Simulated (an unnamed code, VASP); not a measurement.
# V in VASP and in the unnamed code

```
V
1.0
     0.00000    1.86288    1.86288
     1.86288    0.00000    1.86288
     1.86288    1.86288    0.00000
V
1
Cartesian
  0.0000 0.0000 0.0000
```

Change from the starting cell: volume scaled by 0.95.

Alike in both runs: task single point; functional PBE; k mesh 16 × 16 × 16; occupations fermi-dirac, width 0.05 eV; collinear spin.

```csv
,VASP,unnamed code
version,VASP 6.6.1,unnamed code
potentials or method,"VASP PAW PBE potentials, release 64 (V_sv), cutoff 520 eV","all-electron LAPW, scalar-relativistic"
```

```tsv
	VASP	unnamed code	unnamed code less VASP
pressure (GPa)	14.9	14.6	-0.30
net moment per atom (μB)	0.00	0.00	-0.001
```

The unnamed code ran all-electron here, and VASP with PAW potentials. The unnamed code's warnings: seeded moment not kept.

Run times:

- unnamed code: 24 s of wall time on 1 thread of an Intel Xeon 6975P-C (Granite Rapids), started by `dft run input.yaml --threads 1 --pin off --max-ram 3072MiB --backend cpu --events-out ev --progress --plain --runs-dir out`.

Each run was timed once on a host shared with other jobs, which can slow it. A time includes anything else that the run computed. The unnamed code was a development build. These times show the scale of the cost.
